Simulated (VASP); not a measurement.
**Sc: single point with PBEsol+D3(BJ)**

Sc, a slab with vacuum:

```
CELL_PARAMETERS angstrom
3.11688 0.00000 0.00000
-1.55844 2.69930 0.00000
0.00000 0.00000 25.02769
ATOMIC_POSITIONS crystal
Sc 0.33333 0.66667 0.27969
Sc 0.66667 0.33333 0.38068
Sc 0.33333 0.66667 0.48283
```

* Program: VASP 6.6.1
* Task: single point
* Functional: PBEsol
* Dispersion: D3(BJ)
* Potentials or basis: VASP PAW PBE potentials, release 64 (Sc_sv)
* Cutoff: 400 eV
* k mesh: 12 × 12 × 1
* Occupations: methfessel-paxton, width 0.1 eV
* Spin: no spin polarisation
* Dipole correction: yes
* Further INCAR settings: ALGO = Normal; EDIFF = 1e-06; NBANDS = 24; NELMDL = -8

```json
{
 "Largest force": "0.060 eV/Å",
 "Band gap on the k mesh": "zero (an odd number of electrons rules out a gap without spin polarisation)",
 "Dispersion energy per atom": "-0.293 eV"
}
```

Forces in eV/Å, atoms in the order of the input:
```
Sc   0.000  0.000 -0.037
Sc   0.000  0.000  0.060
Sc   0.000  0.000 -0.023
```

Levels at points of the mesh, in eV from the Fermi level:
```tsv
k point	band 14	band 15	band 16	band 17	band 18	band 19	band 20	band 21
(0.00, 0.00, 0.00)	-3.84	-2.45	0.00	0.07	0.70	1.44	1.61	1.61
(0.50, 0.00, 0.00)	-1.50	-1.27	-0.54	-0.20	0.53	0.86	1.54	1.68
```

Wall time 2.6 min on 1 thread of Intel Xeon 8481C, on a shared host, peak memory 0.27 GiB.

Caveat: the PAW data sets were made with another functional, which shifts forces and pressure a little.
